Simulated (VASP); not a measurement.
# Sr7VO8 (P1) in VASP: single point with PBEsol

Aim: the single point of Sr7VO8 with PBEsol.

Everything below comes from runs of VASP 6.6.1. Logs are shortened: lines on timing, memory, paths and dates and some standing lists are left out, and cuts for length are marked.

### 1 The cell of the first run

The typed cell holds 16 atoms: a = 7.299 Å, b = 7.299 Å, c = 7.299 Å, α = 60.00°, β = 60.00°, γ = 60.00°.

### 2 Single point, PBEsol

INCAR

```
SYSTEM = Sr7VO8
ALGO = Normal ; EDIFF = 1E-6
ENCUT = 520 ; GGA = PS
ISIF = 2 ; ISMEAR = 0
LASPH = .TRUE. ; LCHARG = .FALSE.
LREAL = Auto ; LWAVE = .FALSE.
NBANDS = 80 ; NELM = 80
PREC = Accurate ; SIGMA = 0.05
```

KPOINTS

```
k-points
0
G
  3 3 3
  0 0 0
```

POSCAR

```
Sr7VO8
1.0
    0.0000000000      5.1613200000      5.1613200000
    5.1613200000      0.0000000000      5.1613200000
    5.1613200000      5.1613200000      0.0000000000
V Sr O
1 7 8
Direct
    0.9806695653      0.9795131989      0.0591806300
    0.9989271613      0.9980899852      0.5081898071
    0.0065568179      0.4981253629      0.9965752066
    0.9990068316      0.4941501461      0.5082598939
    0.4990580649      0.0056942145      0.9965186100
    0.4950963965      0.9981277339      0.5082340075
    0.4990729991      0.4981192385      0.9966469259
    0.5009711217      0.5002512690      0.4983667975
    0.2484910028      0.2475660825      0.2557095344
    0.2616017824      0.2607140568      0.7403805188
    0.2256770622      0.7702934570      0.2331248519
    0.2611924194      0.7370764092      0.7408788448
    0.7713139518      0.2246330782      0.2330441485
    0.7378356700      0.2604781350      0.7406461937
    0.7711088357      0.7701810125      0.2332057582
    0.7476391278      0.7467140401      0.7583006623
```

Potentials or basis: VASP PAW PBE potentials, release 64 (V_sv, Sr_sv, O).

Command:

```bash
$ cat potpaw_PBE.64/V_sv/POTCAR potpaw_PBE.64/Sr_sv/POTCAR potpaw_PBE.64/O/POTCAR > POTCAR
$ mpirun -np 1 vasp_std > vasp.out
```

OUTCAR:

```text
SYSTEM = Sr7VO8
   EDIFF = 1E-6
   ENCUT = 520
   GGA = PS
   ISIF = 2
   ISMEAR = 0
   LASPH = .TRUE.
   LREAL = Auto
   NELM = 80
   PREC = Accurate

 ion  position               nearest neighbor table
   1  0.981  0.980  0.059-  15 2.18  11 2.18  13 2.18   4 3.42   6 3.42   2 3.42   3 3.67   5 3.67
                             7 3.67   7 3.67   5 3.67   3 3.67   2 3.89   6 3.89   4 3.89
   2  0.999  0.998  0.508-  14 2.56  12 2.56   9 2.58  16 2.59  13 2.61  11 2.61   1 3.42   5 3.61
                             3 3.61   4 3.62   6 3.62   8 3.65   8 3.65   6 3.68   4 3.68   3 3.69
   3  0.007  0.498  0.997-  12 2.55  10 2.55  16 2.57   9 2.59  15 2.63  13 2.63   5 3.59   7 3.60
                             4 3.61   2 3.61   8 3.62   1 3.67   1 3.67   8 3.68   2 3.69   4 3.69
   4  0.999  0.494  0.508-  10 2.56  14 2.56   9 2.58  16 2.59  11 2.61  15 2.61   1 3.42   3 3.61
                             7 3.61   6 3.62   2 3.62   8 3.65   8 3.65   2 3.68   6 3.68   7 3.69
   5  0.499  0.006  0.997-  14 2.55  10 2.55  16 2.57   9 2.59  15 2.63  11 2.63   3 3.59   7 3.59
                             6 3.61   2 3.61   8 3.62   1 3.67   1 3.67   8 3.68   2 3.69   6 3.69
   6  0.495  0.998  0.508-  10 2.56  12 2.56   9 2.58  16 2.59  13 2.61  15 2.61   1 3.42   5 3.61
                             7 3.61   4 3.62   2 3.62   8 3.65   8 3.65   2 3.68   4 3.68   7 3.69
   7  0.499  0.498  0.997-  12 2.55  14 2.55  16 2.57   9 2.59  13 2.63  11 2.63   5 3.59   3 3.60
                             4 3.61   6 3.61   8 3.62   1 3.67   1 3.67   8 3.68   6 3.69   4 3.69
   8  0.501  0.500  0.498-  10 2.47  14 2.47  12 2.47  15 2.79  11 2.79  13 2.79   7 3.62   3 3.62
                             5 3.62   6 3.65   4 3.65   2 3.65   2 3.65   4 3.65   6 3.65   5 3.68
   9  0.248  0.248  0.256-   2 2.58   6 2.58   4 2.58   5 2.59   3 2.59   7 2.59
  10  0.262  0.261  0.740-   8 2.47   5 2.55   3 2.55   4 2.56   6 2.56
  11  0.226  0.770  0.233-   1 2.18   4 2.61   2 2.61   7 2.63   5 2.63   8 2.79
  12  0.261  0.737  0.741-   8 2.47   3 2.55   7 2.55   2 2.56   6 2.56
  13  0.771  0.225  0.233-   1 2.18   6 2.61   2 2.61   7 2.63   3 2.63   8 2.79
  14  0.738  0.260  0.741-   8 2.47   5 2.55   7 2.55   2 2.56   4 2.56
  15  0.771  0.770  0.233-   1 2.18   4 2.61   6 2.61   3 2.63   5 2.63   8 2.79
  16  0.748  0.747  0.758-   7 2.57   3 2.57   5 2.57   4 2.59   6 2.59   2 2.59

  LATTYP: Found a face centered cubic cell.
 ALAT       =    10.3226400000

  Lattice vectors:

 A1 = (   0.0000000000,   5.1613200000,   5.1613200000)
 A2 = (   5.1613200000,   0.0000000000,   5.1613200000)
 A3 = (   5.1613200000,   5.1613200000,   0.0000000000)

Analysis of symmetry for initial positions (statically):
=====================================================================
 Subroutine PRICEL returns:
 Original cell was already a primitive cell.

 Routine SETGRP: Setting up the symmetry group for a
 face centered cubic supercell.

[... 149 lines left out ...]
   EFERMI =   0.00;   METHOD = LEGACY
   ISMEAR =     0;   SIGMA  =   0.05  broadening in eV -4-tet -1-fermi 0-gaus
   EFERMI_NEDOS =   21; number of points for ismear=-14 and -15
   IALGO  =     38    algorithm
   IMIX   =      4    mixing-type and parameters
     AMIX     =   0.40;   BMIX     =  1.00
     AMIX_MAG =   1.60;   BMIX_MAG =  1.00
  volume/ion in A,a.u.               =      17.19       115.98
  Fermi-wavevector in a.u.,A,eV,Ry     =   1.278580  2.416165 22.242343  1.634766
  Thomas-Fermi vector in A             =   2.411114
   LORBIT       =      0    0 simple, 1 ext, 2 COOP (PROOUT), +10 PAW based schemes
   GGA     = PS    functional components
   LHFCALC =     F    Hartree Fock is set to
   AEXX    =    0.0000 exact exchange contribution
   IVDW    =     0    specifies the selected vdW correction
   LEPSILON=     F    determine dielectric tensor
   LRPA    =     F    only Hartree local field effects (RPA)
 non-spin polarized calculation
 Gauss-broadening in eV      SIGMA  =   0.05
  energy-cutoff  :      520.00
  volume of cell :      274.99
 maximum number of plane-waves:      7423
 NGX is ok and might be reduce to    54
   NGX = 27   NGY = 27   NGZ = 27

 number of electron     131.0000001 magnetization

 Free energy of the ion-electron system (eV)
  ---------------------------------------------------
  ext. energy  EPLUGINS =         0.00000000
  ---------------------------------------------------
  free energy    TOTEN  =      -103.34329347 eV

  energy without entropy =     -103.30817965  energy(sigma->0) =     -103.32573656

 E-fermi :   4.2600     XC(G=0): -10.1988

 val. band max:        4.2494477704   @ k =  -0.3333   0.3333   0.0000
 cond. band min:       4.2946951299   @ k =   0.3333   0.3333   0.0000
 fundamental gap:      0.0452473595
 Fermi energy:         4.2600020344

 k-point     1 :       0.0000    0.0000    0.0000
  band No.  band energies     occupation
      1     -60.5336      2.00000
      2     -34.5467      2.00000
      3     -34.5465      2.00000
      4     -34.3779      2.00000
      5     -31.1436      2.00000
      6     -30.6849      2.00000
[... 1109 lines left out ...]
     76       7.2368      0.00000
     77       7.4573      0.00000
 [bands above 77 left out]

------------------------ aborting loop because EDIFF is reached ----------------------------------------

  FORCE on cell =-STRESS in cart. coord.  units (eV):
  Direction    XX          YY          ZZ          XY          YZ          ZX
  --------------------------------------------------------------------------------------
  -------------------------------------------------------------------------------------
  Total      -10.8128015    -10.7937962    -10.7645187      0.0526947     -0.0461696     -0.0574279
  in kB      -62.9994067    -62.8886745    -62.7180933      0.3070192     -0.2690014     -0.3345961
  external PRESSURE =     -62.8687248 kB  Pullay stress =       0.0000000 kB

 VOLUME and BASIS-vectors are now :
 -----------------------------------------------------------------------------
  energy-cutoff  :      520.00
  volume of cell :      274.99
      direct lattice vectors                 reciprocal lattice vectors
     0.000000000  5.161320000  5.161320000    -0.096874443  0.096874443  0.096874443
     5.161320000  0.000000000  5.161320000     0.096874443 -0.096874443  0.096874443
     5.161320000  5.161320000  0.000000000     0.096874443  0.096874443 -0.096874443

 POSITION                                       TOTAL-FORCE (eV/Angst)
 -----------------------------------------------------------------------------------
      5.36103      5.36700     10.11713         0.530914      0.527121     -0.525458
      7.77439      7.77871     10.30724         0.024538      0.025677     -0.008359
      7.71463      5.17749      2.60483        -0.087645     -0.006844      0.086721
      5.17376      7.77949      7.70666         0.008354      0.024656     -0.024549
      5.17274      7.71915      2.60519        -0.006762     -0.087513      0.086743
      7.77481      5.17851      7.70701         0.024661      0.008354     -0.025516
[... 8 lines left out ...]
      5.17880      5.18359      7.95509         0.062896      0.063461      0.813502
      7.76786      7.77264      7.71283         0.009426      0.009010     -0.008187
 -----------------------------------------------------------------------------------
    total drift:                               -0.013869     -0.016898      0.011553

  FREE ENERGIE OF THE ION-ELECTRON SYSTEM (eV)
  ---------------------------------------------------
  free  energy   TOTEN  =      -103.3432934659 eV

  energy  without entropy=     -103.3081796525  energy(sigma->0) =     -103.32573656
```

Run time: 11 min. Hardware: 1 thread of Intel Xeon Platinum 8559C (Emerald Rapids), shared host; peak memory 0.49 GiB.

What came out:

* Free energy: -103.3433 eV
* Pressure: -6.3 GPa
* Largest force: 0.914 eV/Å
* Band gap on the k mesh: zero (an odd number of electrons rules out a gap without spin polarisation)

Forces on the atoms (eV/Å):
```
V    0.531  0.527 -0.525
Sr   0.025  0.026 -0.008
Sr  -0.088 -0.007  0.087
Sr   0.008  0.025 -0.025
Sr  -0.007 -0.088  0.087
Sr   0.025  0.008 -0.026
Sr  -0.087 -0.087  0.007
Sr  -0.007 -0.006  0.006
O   -0.012 -0.011  0.012
O    0.061  0.062 -0.170
O    0.063 -0.813 -0.064
O    0.169  0.060 -0.059
O   -0.814  0.066 -0.065
O    0.061  0.168 -0.062
O    0.063  0.063  0.814
O    0.009  0.009 -0.008
```

Levels at points of the mesh, in eV from the Fermi level:
| k point | band 62 | band 63 | band 64 | band 65 | band 66 | band 67 | band 68 | band 69 |
| --- | --- | --- | --- | --- | --- | --- | --- | --- |
| (0.00, 0.00, 0.00) | -2.81 | -2.79 | -2.79 | -0.28 | -0.25 | -0.25 | 0.43 | 0.79 |

Caveat: the cell stands under tension; the PAW data sets were made with another functional, which shifts forces and pressure a little; an odd number of electrons without spin polarisation forces a metal; a magnetic or distorted state may lie lower; the run has no spin polarisation; semilocal functionals often make such compounds metallic where correlation or magnetic order opens a gap, which also shifts bond lengths. With open d or f shells a metallic result of PBEsol can be an artefact of self-interaction; +U or a hybrid may open a gap.
